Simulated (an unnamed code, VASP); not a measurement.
BP in VASP and in the unnamed code

```xyz
2
Lattice="3.2210 0.0000 0.0000 -1.6105 2.7895 0.0000 0.0000 0.0000 28.0000" Properties=species:S:1:pos:R:3 pbc="T T T"
B     0.0000    1.8596   14.1430
P     1.6105    0.9298   13.8570
```

Alike in both runs: task single point; functional PBE; k mesh 12 × 12 × 1; occupations gaussian, width 0.02 eV; no spin polarisation.

|  | VASP | unnamed code |
| --- | --- | --- |
| version | VASP 6.6.1 | unnamed code |
| potentials or method | VASP PAW PBE potentials, release 64 (B, P) | scalar-relativistic, plane waves, PAW |
| plane-wave cutoff (eV) | 420 | 420 |
| valence electrons in the cell | 8 | 8 |

```tsv
	VASP	unnamed code	unnamed code less VASP
gap on the k mesh at the Fermi level (eV)	1.07	1.06	-0.013
least direct gap on the mesh (eV)	1.07	1.06	-0.013
rms of the force components (eV/Å)	0.505	0.504	-0.0004
```

Atom by atom the forces differ by 0.000 eV/Å (rms over components). With one functional, cell and mesh, what is left measures potentials, basis and numerics.

How long it took:

|  | VASP | unnamed code |
| --- | --- | --- |
| wall time | not given | 4 s |
| run on | 1 core | 1 thread |
| processor | Intel Xeon 6975P-C (Granite Rapids) | AMD EPYC 7R43 (Zen 3) |
| launch command | `mpirun -np 1 vasp_std > vasp.out` | `dft run input.yaml --threads 1 --pin off --max-ram 3072MiB --backend cpu --events-out ev --progress --plain --runs-dir out` |

Each run was timed once on a shared host, so it is rough. A run may also have computed things that aren't shown. The unnamed code was a development build.
